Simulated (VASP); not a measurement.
Set up this calculation in VASP 6.6.1, as the native input.

```
Task                   : relaxation of the atoms
Functional             : PBE
Potentials or basis    : VASP PAW PBE potentials, release 64 (Cd, Pt, C, N)
Cutoff                 : 520 eV
k mesh                 : 5 × 5 × 5
Occupations            : fermi-dirac, width 0.05 eV
Spin                   : no spin polarisation
Dipole correction      : no
Further INCAR settings : ALGO = Normal; EDIFF = 1e-06; IBRION = 2; EDIFFG = -0.02; NSW = 80
```

The structure of CdPtC6N6 lies in POSCAR:

```
CdPtC6N6
1.0
    0.0000000000      5.4645000000      5.4645000000
    5.4645000000      0.0000000000      5.4645000000
    5.4645000000      5.4645000000      0.0000000000
Cd Pt C N
1 1 6 6
Direct
    0.5000000000      0.5000000000      0.5000000000
    0.0000000000      0.0000000000      0.0000000000
    0.1855000000      0.1855000000      0.8145000000
    0.8145000000      0.8145000000      0.1855000000
    0.8145000000      0.1855000000      0.1855000000
    0.1855000000      0.8145000000      0.8145000000
    0.1855000000      0.8145000000      0.1855000000
    0.8145000000      0.1855000000      0.8145000000
    0.2854000000      0.2854000000      0.7146000000
    0.7146000000      0.7146000000      0.2854000000
    0.7146000000      0.2854000000      0.2854000000
    0.2854000000      0.7146000000      0.7146000000
    0.2854000000      0.7146000000      0.2854000000
    0.7146000000      0.2854000000      0.7146000000
```

These files were run (other wordings do the same):

INCAR

```
PREC = Accurate
ENCUT = 520
EDIFF = 1E-6
ISMEAR = -1
SIGMA = 0.05
LREAL = F
LASPH = T
NELM = 100
ALGO = Normal
ISIF = 2
LWAVE = F
LCHARG = F
GGA = PE
IBRION = 2
NSW = 80
EDIFFG = -0.02
KPAR = 2
```

KPOINTS

```
regular mesh
0
Gamma
  5 5 5
```

Potentials or basis: VASP PAW PBE potentials, release 64 (Cd, Pt, C, N).

Run with:

```bash
$ cat potpaw_PBE.64/Cd/POTCAR potpaw_PBE.64/Pt/POTCAR potpaw_PBE.64/C/POTCAR potpaw_PBE.64/N/POTCAR > POTCAR
$ mpirun -np 2 vasp_std > vasp.out
```

Results of the run:

- Pressure after relaxing: 1.8 GPa
- Largest force after relaxing: 0.016 eV/Å
- Band gap on the k mesh: 5.35 eV (least direct gap 5.50 eV)

Caveat: spin-orbit coupling is left out, which moves the levels of the heavy elements; an odd mesh through Γ misses points on the zone boundary, where band edges can lie.

Wall time 15 min on 2 MPI ranks on Intel(R) Xeon(R) Platinum 8488C (Sapphire Rapids), on a shared host, peak memory 0.65 GiB a rank.
